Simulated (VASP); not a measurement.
CaF2: single point with PBEsol

Crystal: CaF2.

```xyz
3
Lattice="0.0000 2.7313 2.7313 2.7313 0.0000 2.7313 2.7313 2.7313 0.0000" Properties=species:S:1:pos:R:3 pbc="T T T"
Ca    0.0000    0.0000    0.0000
F     1.3656    1.3656    1.3656
F     4.0969    4.0969    4.0969
```

```
Program                : VASP 6.6.1
Task                   : single point
Functional             : PBEsol
Potentials or basis    : VASP PAW PBE potentials, release 64 (Ca_sv, F)
Cutoff                 : 600 eV
k mesh                 : 8 × 8 × 8
Occupations            : fermi-dirac, width 0.02 eV
Spin                   : no spin polarisation
Dipole correction      : no
Further INCAR settings : ALGO = Normal; EDIFF = 1e-06; NBANDS = 19
```

The pressure is -1.7 GPa. The band gap on the k mesh is 7.09 eV, indirect (least direct gap 7.35 eV).

Levels at points of the mesh, in eV from the valence-band top:
```tsv
k point	band 9	band 10	band 11	band 12	band 13	band 14	band 15	band 16
(0.00, 0.00, 0.00)	-2.14	-0.26	-0.26	-0.26	7.09	9.12	9.12	11.22
(0.50, 0.00, 0.00)	-1.31	-1.26	-0.85	-0.85	9.35	9.35	9.70	10.54
(0.50, 0.50, 0.00)	-1.67	-0.37	-0.37	0.00	8.02	9.47	10.07	10.86
```

Wall time 11 s on 1 thread of Intel(R) Xeon(R) 6975P-C (Granite Rapids), with other jobs on the host, peak memory 0.18 GiB.

Caveat: the PAW data sets were made with another functional, which shifts forces and pressure a little. A k mesh can miss the band edges.
